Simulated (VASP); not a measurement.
## C: single point with LDA

C:

```
C
1.0
     2.48962    0.00000    0.00000
    -1.24481    2.15608    0.00000
     0.00000    0.00000    8.21427
C
8
Direct
  0.96212 0.94713 0.09294
  0.03788 0.05287 0.59294
  0.03788 0.05287 0.40706
  0.96212 0.94713 0.90706
  0.30194 0.62286 0.15554
  0.69806 0.37714 0.65554
  0.36472 0.71047 0.34446
  0.63528 0.28953 0.84446
```

This cell differs from its parent crystal: atoms displaced along several vibrational modes.

```
Program                : VASP 6.6.1
Task                   : single point
Functional             : LDA
Potentials or basis    : VASP PAW LDA potentials, release 64 (C)
Cutoff                 : 520 eV
k mesh                 : 12 × 12 × 4
Occupations            : gaussian, width 0.05 eV
Spin                   : no spin polarisation
Dipole correction      : no
Further INCAR settings : ALGO = Normal; EDIFF = 1e-06; NBANDS = 26
```

```yaml
Pressure: 1.8 GPa
Largest_force: 0.846 eV/Å
Band_gap_on_the_k_mesh: 4.55 eV (least direct gap 5.36 eV)
```

Forces in eV/Å, atoms in the order of the input:
```
C    0.217  0.754  0.007
C   -0.217 -0.754  0.007
C   -0.178 -0.827 -0.005
C    0.178  0.827 -0.005
C    0.133  0.687  0.040
C   -0.133 -0.687  0.040
C   -0.186 -0.587 -0.042
C    0.186  0.587 -0.042
```

Stress tensor (GPa, compression positive):
```
 2.40 -0.43  0.00
-0.43  0.75  0.00
 0.00  0.00  2.21
```

Levels at points of the mesh, in eV from the valence-band top:
```
           k point  band 12  band 13  band 14  band 15  band 16  band 17  band 18  band 19  band 20  band 21
(0.00, 0.00, 0.00)    -1.58    -1.52    -0.09    -0.08     0.00     5.36     5.38     5.46     7.16     7.21
(0.50, 0.00, 0.00)    -5.22    -4.97    -4.64    -3.62    -3.07     4.73     5.39     6.09     6.25     6.53
(0.00, 0.50, 0.00)    -5.20    -4.98    -4.54    -3.65    -3.02     4.65     5.21     6.05     6.35     6.37
(0.50, 0.50, 0.00)    -5.26    -4.94    -4.73    -3.61    -3.11     4.80     5.62     5.96     6.26     6.69
(0.00, 0.00, 0.50)    -2.56    -0.67    -0.67    -0.63    -0.63     6.11     6.11     6.13     6.13     6.84
(0.50, 0.00, 0.50)    -6.09    -4.75    -4.75    -3.73    -3.73     5.06     5.06     6.72     6.72     7.67
(0.00, 0.50, 0.50)    -6.13    -4.68    -4.68    -3.73    -3.73     4.97     4.97     6.49     6.49     7.85
(0.50, 0.50, 0.50)    -6.06    -4.82    -4.82    -3.72    -3.72     5.13     5.13     6.97     6.97     7.50
```

Wall time 78 s on 1 thread of Intel(R) Xeon(R) 6975P-C (Granite Rapids), on a shared host, peak memory 0.26 GiB.

Caveat: the cell differs from its parent crystal (atoms displaced along several vibrational modes). A k mesh can miss the band edges.
